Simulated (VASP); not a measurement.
# Co (Fm-3m) in VASP: a series of runs

The runs below take Co through single point, with PBEsol.

Program: VASP 6.6.1. These are calculated values, not measurements. Logs are shortened: lines on timing, memory, paths and dates and some standing lists are left out, and cuts for length are marked.

## 1. The cell of the first run

The structure is cubic, space group Fm-3m (No. 225). The conventional cell has a = 3.316 Å, b = 3.316 Å, c = 3.316 Å, α = 90.00°, β = 90.00°, γ = 90.00°. Co (site symmetry m-3m) has 12 Co at 2.34 Å within 3.1 Å.

## 2. Single point, PBEsol (volume scaled by 0.92)

Contents of INCAR:

```
SYSTEM = Co
ALGO = Normal
EDIFF = 1E-6
ENCUT = 520
GGA = PS
ISIF = 2
ISMEAR = -1
LASPH = .True.
LCHARG = .True.
LELF = .True.
LREAL = .False.
LVHAR = .True.
LWAVE = .False.
NBANDS = 10
NELM = 100
PREC = Accurate
SIGMA = 0.1
```

Contents of KPOINTS:

```
k-points
0
Gamma
  18 18 18
  0 0 0
```

Contents of POSCAR:

```
Co
1.0
    0.0000000000      1.6579028046      1.6579028046
    1.6579028046      0.0000000000      1.6579028046
    1.6579028046      1.6579028046      0.0000000000
Co
1
Direct
    0.0000000000      0.0000000000      0.0000000000
```

Potentials or basis: VASP PAW PBE potentials, release 64 (Co).

Command:

```sh
> cat potpaw_PBE.64/Co/POTCAR > POTCAR
> mpirun -np 1 vasp_std > vasp.out
```

OUTCAR:

```text
SYSTEM = Co
   EDIFF = 1E-6
   ENCUT = 520
   GGA = PS
   ISIF = 2
   ISMEAR = -1
   LASPH = .True.
   LREAL = .False.
   NELM = 100
   PREC = Accurate

 ion  position               nearest neighbor table
   1  0.000  0.000  0.000-

  LATTYP: Found a face centered cubic cell.
 ALAT       =     3.3158056092

  Lattice vectors:

 A1 = (   0.0000000000,   1.6579028046,   1.6579028046)
 A2 = (   1.6579028046,   0.0000000000,   1.6579028046)
 A3 = (   1.6579028046,   1.6579028046,   0.0000000000)

Analysis of symmetry for initial positions (statically):
=====================================================================
 Subroutine PRICEL returns:
 Original cell was already a primitive cell.

 Routine SETGRP: Setting up the symmetry group for a
 face centered cubic supercell.

 Subroutine GETGRP returns: Found 48 space group operations
 (whereof 48 operations were pure point group operations)
 out of a pool of 48 trial point group operations.

The static configuration has the point symmetry O_h .

Analysis of symmetry for dynamics (positions and initial velocities):
=====================================================================
 Subroutine PRICEL returns:
 Original cell was already a primitive cell.

 Routine SETGRP: Setting up the symmetry group for a
 face centered cubic supercell.

 Subroutine GETGRP returns: Found 48 space group operations
 (whereof 48 operations were pure point group operations)
 out of a pool of 48 trial point group operations.

The dynamic configuration has the point symmetry O_h .

 Subroutine INISYM returns: Found 48 space group operations
 (whereof 48 operations are pure point group operations),
 and found     1 'primitive' translations

----------------------------------------------------------------------------------------

                                     Primitive cell

  volume of cell :       9.1140

  direct lattice vectors                    reciprocal lattice vectors
     0.000000000  1.657902805  1.657902805    -0.301585834  0.301585834  0.301585834
     1.657902805  0.000000000  1.657902805     0.301585834 -0.301585834  0.301585834
     1.657902805  1.657902805  0.000000000     0.301585834  0.301585834 -0.301585834

  length of vectors
     2.344628631  2.344628631  2.344628631     0.522361987  0.522361987  0.522361987

  position of ions in fractional coordinates (direct lattice)
     0.000000000  0.000000000  0.000000000

  ion indices of the primitive-cell ions
   primitive index   ion index
                 1           1

----------------------------------------------------------------------------------------

 KPOINTS: k-points

Automatic generation of k-mesh.
 Grid dimensions read from file:
 generate k-points for:   18   18   18

 Generating k-lattice:

  Cartesian coordinates                     Fractional coordinates (reciprocal lattice)
    -0.016754769  0.016754769  0.016754769     0.055555556  0.000000000  0.000000000
     0.016754769 -0.016754769  0.016754769     0.000000000  0.055555556  0.000000000
     0.016754769  0.016754769 -0.016754769     0.000000000  0.000000000  0.055555556

  Length of vectors
     0.029020110  0.029020110  0.029020110

  Shift w.r.t. Gamma in fractional coordinates (k-lattice)
     0.000000000  0.000000000  0.000000000

 Subroutine IBZKPT returns following result:
 ===========================================

 Found    195 irreducible k-points:

 Following reciprocal coordinates:
            Coordinates               Weight
  0.000000  0.000000  0.000000      1.000000
  0.055556  0.000000  0.000000      8.000000
  0.111111  0.000000  0.000000      8.000000
  0.166667  0.000000  0.000000      8.000000
  0.222222  0.000000  0.000000      8.000000
  0.277778  0.000000  0.000000      8.000000
[... 16 lines left out ...]
 -0.277778  0.055556  0.000000     24.000000
 -0.222222  0.055556  0.000000     24.000000
 [... further k-points ...]
   k-points           NKPTS =    195   k-points in BZ     NKDIM =    195   number of bands    NBANDS=     10
   number of dos      NEDOS =    301   number of ions     NIONS =      1
   total plane-waves  NPLWV =   5832
   dimension x,y,z NGX =    18 NGY =   18 NGZ =   18
   dimension x,y,z NGXF=    36 NGYF=   36 NGZF=   36
   ions per type =               1
   NGX,Y,Z   is equivalent  to a cutoff of  12.76, 12.76, 12.76 a.u.
   NGXF,Y,Z  is equivalent  to a cutoff of  25.53, 25.53, 25.53 a.u.
 SYSTEM =  Co
   PREC   = accura    normal or accurate (medium, high low for compatibility)
   ISTART =      0    job   : 0-new  1-cont  2-samecut
   ICHARG =      2    charge: 1-file 2-atom 10-const
   ISPIN  =      1    spin polarized calculation?
   LNONCOLLINEAR =      F non collinear calculations
   LSORBIT =      F    spin-orbit coupling
   LASPH  =      T    aspherical Exc in radial PAW
   ENCUT  =  520.0 eV  38.22 Ry    6.18 a.u.   4.36  4.36  4.36*2*pi/ulx,y,z
   NELM   =    100;   NELMIN=  2; NELMDL= -5     # of ELM steps
   EDIFF  = 0.1E-05   stopping-criterion for ELM
   LREAL  =      F    real-space projection
   EDIFFG = 0.1E-04   stopping-criterion for IOM
   NSW    =      0    number of steps for IOM
   IBRION =     -1    ionic relax: 0-MD 1-quasi-New 2-CG
   NFREE  =      0    steps in history (QN), initial steepest desc. (CG)
   ISIF   =      2    stress and relaxation
   ISYM   =      2    0-nonsym 1-usesym 2-fastsym
   POTIM  = 0.5000    time-step for ionic-motion
   TEBEG  =    0.0;   TEEND  =   0.0 temperature during run
   PSTRESS=    0.0 pullay stress
   NELECT =       9.0000    total number of electrons
   NUPDOWN=      -1.0000    fix difference up-down
   EMIN   =  10.00;   EMAX   =-10.00  energy-range for DOS
   EFERMI =   0.00;   METHOD = LEGACY
   ISMEAR =    -1;   SIGMA  =   0.10  broadening in eV -4-tet -1-fermi 0-gaus
   EFERMI_NEDOS =   21; number of points for ismear=-14 and -15
   IALGO  =     38    algorithm
   IMIX   =      4    mixing-type and parameters
     AMIX     =   0.40;   BMIX     =  1.00
     AMIX_MAG =   1.60;   BMIX_MAG =  1.00
  volume/ion in A,a.u.               =       9.11        61.50
  Fermi-wavevector in a.u.,A,eV,Ry     =   1.630246  3.080719 36.160252  2.657704
  Thomas-Fermi vector in A             =   2.722579
   LORBIT       =      0    0 simple, 1 ext, 2 COOP (PROOUT), +10 PAW based schemes
   GGA     = PS    functional components
   LHFCALC =     F    Hartree Fock is set to
   AEXX    =    0.0000 exact exchange contribution
   IVDW    =     0    specifies the selected vdW correction
   LEPSILON=     F    determine dielectric tensor
   LRPA    =     F    only Hartree local field effects (RPA)
 non-spin polarized calculation
  energy-cutoff  :      520.00
  volume of cell :        9.11
 maximum number of plane-waves:       262
 NGX is ok and might be reduce to    18
   NGX =  9   NGY =  9   NGZ =  9

 number of electron       8.9999994 magnetization

 Free energy of the ion-electron system (eV)
  ---------------------------------------------------
  ext. energy  EPLUGINS =         0.00000000
  ---------------------------------------------------
  free energy    TOTEN  =        -7.56235885 eV

  energy without entropy =       -7.50043679  energy(sigma->0) =       -7.53139782

 E-fermi :  12.7731     XC(G=0): -14.6643

 val. band max:       12.7720744736   @ k =  -0.3333   0.3333   0.0000
 cond. band min:      12.7749752236   @ k =  -0.3333   0.1667   0.0556
 fundamental gap:      0.0029007499
 Fermi energy:        12.7730629218

 k-point     1 :       0.0000    0.0000    0.0000
  band No.  band energies     occupation
      1       2.7665      2.00000
      2      10.4531      2.00000
      3      10.4531      2.00000
      4      10.4531      2.00000
      5      12.1043      1.99751
      6      12.1043      1.99751
      7      37.1926      0.00000
      8      43.0979      0.00000
      9      43.0979      0.00000
     10      43.0979      0.00000

 k-point     2 :       0.0556    0.0000    0.0000
  band No.  band energies     occupation
      1       2.9078      2.00000
      2      10.4014      2.00000
      3      10.4933      2.00000
      4      10.4933      2.00000
      5      12.0847      1.99795
      6      12.0847      1.99795
      7      37.0640      0.00000
      8      41.4965      0.00000
      9      42.9720      0.00000
     10      42.9720      0.00000

 k-point     3 :       0.1111    0.0000    0.0000
  band No.  band energies     occupation
      1       3.3230      2.00000
      2      10.2619      2.00000
      3      10.5981      2.00000
      4      10.5981      2.00000
      5      12.0423      1.99866
      6      12.0423      1.99866
      7      36.2114      0.00000
      8      39.4343      0.00000
      9      42.6766      0.00000
     10      42.6766      0.00000

 k-point     4 :       0.1667    0.0000    0.0000
  band No.  band energies     occupation
      1       3.9828      2.00000
      2      10.0800      2.00000
      3      10.7146      2.00000
      4      10.7146      2.00000
      5      12.0306      1.99881
      6      12.0306      1.99881
      7      33.9791      0.00000
      8      38.5350      0.00000
      9      42.3390      0.00000
     10      42.3390      0.00000
[... 222 lines left out ...]
 k-point    22 :      -0.3333    0.0556    0.0000
  band No.  band energies     occupation
      1       6.7484      2.00000
      2      10.3786      2.00000
      3      10.5109      2.00000
      4      10.6098      2.00000
      5      12.5723      1.76317
      6      13.1123      0.06507
      7      25.0768      0.00000
      8      35.9516      0.00000
      9      39.8537      0.00000
     10      43.0109      0.00000

 k-point    23 :      -0.2778    0.0556    0.0000
  band No.  band energies     occupation
      1       6.1068      2.00000
      2       9.9283      2.00000
      3      10.6407      2.00000
      4      10.7332      2.00000
      5      12.2376      1.99059
      6      12.7593      1.06876
      7      27.6203      0.00000
      8      36.3964      0.00000
      9      40.3301      0.00000
     10      43.8104      0.00000

 k-point    24 :      -0.2222    0.0556    0.0000
  band No.  band energies     occupation
      1       5.2362      2.00000
      2       9.8413      2.00000
      3      10.7421      2.00000
      4      10.8213      2.00000
      5      11.9639      1.99939
      6      12.4524      1.92216
      7      30.3606      0.00000
      8      36.8861      0.00000
      9      40.9152      0.00000
     10      43.8813      0.00000

 [... further k-points ...]

------------------------ aborting loop because EDIFF is reached ----------------------------------------

  FORCE on cell =-STRESS in cart. coord.  units (eV):
  Direction    XX          YY          ZZ          XY          YZ          ZX
  --------------------------------------------------------------------------------------
  -------------------------------------------------------------------------------------
  Total        1.5589273      1.5589273      1.5589273     -0.0000000     -0.0000000      0.0000000
  in kB      274.0496550    274.0496550    274.0496550     -0.0000000     -0.0000000      0.0000000
  external PRESSURE =     274.0496550 kB  Pullay stress =       0.0000000 kB

 VOLUME and BASIS-vectors are now :
 -----------------------------------------------------------------------------
  energy-cutoff  :      520.00
  volume of cell :        9.11
      direct lattice vectors                 reciprocal lattice vectors
     0.000000000  1.657902805  1.657902805    -0.301585834  0.301585834  0.301585834
     1.657902805  0.000000000  1.657902805     0.301585834 -0.301585834  0.301585834
     1.657902805  1.657902805  0.000000000     0.301585834  0.301585834 -0.301585834

 POSITION                                       TOTAL-FORCE (eV/Angst)
 -----------------------------------------------------------------------------------
      0.00000      0.00000      0.00000        -0.000000      0.000000      0.000000
 -----------------------------------------------------------------------------------
    total drift:                                0.000000     -0.000000     -0.000000

  FREE ENERGIE OF THE ION-ELECTRON SYSTEM (eV)
  ---------------------------------------------------
  free  energy   TOTEN  =        -7.5623588461 eV

  energy  without entropy=       -7.5004367899  energy(sigma->0) =       -7.53139782
```

Wall time 24 s (1 thread of Intel Xeon Platinum 8259CL at 2.50GHz (Skylake/Cascade Lake), shared host); peak memory 0.13 GiB.

Results:

| Item | Value |
| --- | --- |
| Free energy | -7.5624 eV |
| Pressure | 27.4 GPa |

Caveat: the PAW data sets were made with another functional, which shifts forces and pressure a little; the run has no spin polarisation.

## 3. Single point, PBEsol (volume scaled by 0.96)

Edit INCAR of step 2 so:

```diff
@@ -2,3 +2,3 @@
 ALGO = Normal
-EDIFF = 1E-6
+EDIFF = 1E-7
 ENCUT = 520
```

KPOINTS is that of step 2.

Contents of POSCAR:

```
Co
1.0
    0.0000000000      1.6815903307      1.6815903307
    1.6815903307      0.0000000000      1.6815903307
    1.6815903307      1.6815903307      0.0000000000
Co
1
Direct
    0.0000000000      0.0000000000      0.0000000000
```

Potentials or basis: VASP PAW PBE potentials, release 64 (Co).

Command:

```sh
> cat potpaw_PBE.64/Co/POTCAR > POTCAR
> mpirun -np 1 vasp_std > vasp.out
```

Wall time 20 s (1 thread of Intel Xeon Platinum 8259CL at 2.50GHz (Skylake/Cascade Lake), shared host); peak memory 0.13 GiB.

It converged, with:

```
Free energy : -7.6097 eV
Pressure    : 11.5 GPa
```

Levels at points of the mesh, in eV from the Fermi level:
```tsv
k point	band 2	band 3	band 4	band 5	band 6	band 7
(0.00, 0.00, 0.00)	-2.18	-2.18	-2.18	-0.63	-0.63	24.11
(0.50, 0.00, 0.00)	-2.25	-2.25	-0.26	0.39	0.39	7.90
(0.50, 0.50, 0.00)	-4.70	0.39	0.65	0.65	2.90	11.54
```

Caveat: the PAW data sets were made with another functional, which shifts forces and pressure a little; the run has no spin polarisation.
